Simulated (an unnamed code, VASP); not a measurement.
**One calculation of Na, two programs**

INCAR

```
SYSTEM = Na
PREC     = Accurate       ! precision mode
ENCUT    = 520            ! plane-wave cutoff, eV
EDIFF    = 1E-6           ! SCF threshold, eV
ISMEAR   = -1             ! smearing method
SIGMA    = 0.1            ! smearing width, eV
LREAL    = .False.        ! projectors in reciprocal space
LASPH    = .True.         ! aspherical terms in the spheres
NELM     = 60             ! most SCF steps
ALGO     = Normal         ! electronic algorithm
ISIF     = 2              ! what is computed and relaxed
LWAVE    = .False.        ! write WAVECAR
LCHARG   = .True.         ! write CHGCAR
GGA      = CA             ! functional
LELF     = .True.         ! ELF
LVHAR    = .True.       
NBANDS   = 10             ! bands
```

Contents of KPOINTS:

```
Automatic mesh
0
Gamma
  11 11 11
  0 0 0
```

The input POSCAR:

```
Na
1.0
    3.1618549708      0.0000000000      0.0000000000
    0.0000000000      3.1618549708      0.0000000000
    0.0000000000      0.0000000000      3.1618549708
Na
1
Direct
    0.0000000000      0.0000000000      0.0000000000
```

Input for the unnamed code:

```yaml
crystal:
  lattice:
    - [3.1618549708, 0.0, 0.0]
    - [0.0, 3.1618549708, 0.0]
    - [0.0, 0.0, 3.1618549708]
  atoms:
    - { symbol: Na, position: [0.0, 0.0, 0.0] }
hamiltonian:
  xc: lda
  pseudopotentials:
    kind: paw
    paw:
      Na: "pseudopotentials/Na.paw"
basis:
  ecutwfc: 420
  fft_grid_basis: typed
kpoints:
  mp_grid: { grid: [11, 11, 11], shift: [0, 0, 0] }
magnetization:
  spin_polarized: false
scf:
  occupations: { method: fermi_dirac, width: 0.1 }
  lower_state_search: "off"
output:
  stress: true
```

Alike in both runs: task single point; functional LDA; k mesh 11 × 11 × 11; occupations fermi-dirac, width 0.1 eV; no spin polarisation.

|  | VASP | unnamed code |
| --- | --- | --- |
| version | VASP 6.6.1 | unnamed code |
| potentials or method | VASP PAW LDA potentials, release 64 (Na_pv), cutoff 520 eV | plane waves (420 eV) with PAW, scalar-relativistic |
| valence electrons in the cell | 7 | 9 |

|  | VASP | unnamed code | unnamed code less VASP |
| --- | --- | --- | --- |
| pressure (GPa) | 1.1 | 1.1 | +0.05 |

LDA's correlation is that of Perdew and Zunger in VASP and of Perdew and Wang (1992) in the unnamed code. VASP's potentials hold 7 valence electrons a cell and the unnamed code's 9, so a difference there can come from the potentials and not from the codes.

How long it took:

|  | unnamed code | VASP |
| --- | --- | --- |
| wall time | 0.63 s | not given |
| run on | 2 threads | 1 core |
| processor | Intel Xeon Platinum 8259CL (Skylake/Cascade Lake) | Intel Xeon Platinum 8259CL (Skylake/Cascade Lake) |
| launch command | `dft run input.yaml --threads 2 --pin off --max-ram 5120MiB --backend cpu --events-out ev --progress --plain --runs-dir out` | `mpirun -np 1 vasp_std > vasp.out` |

Each run was timed once on a shared host, so it is rough. A run may also have computed things that aren't shown. The unnamed code was a development build. These times show the scale of the cost.
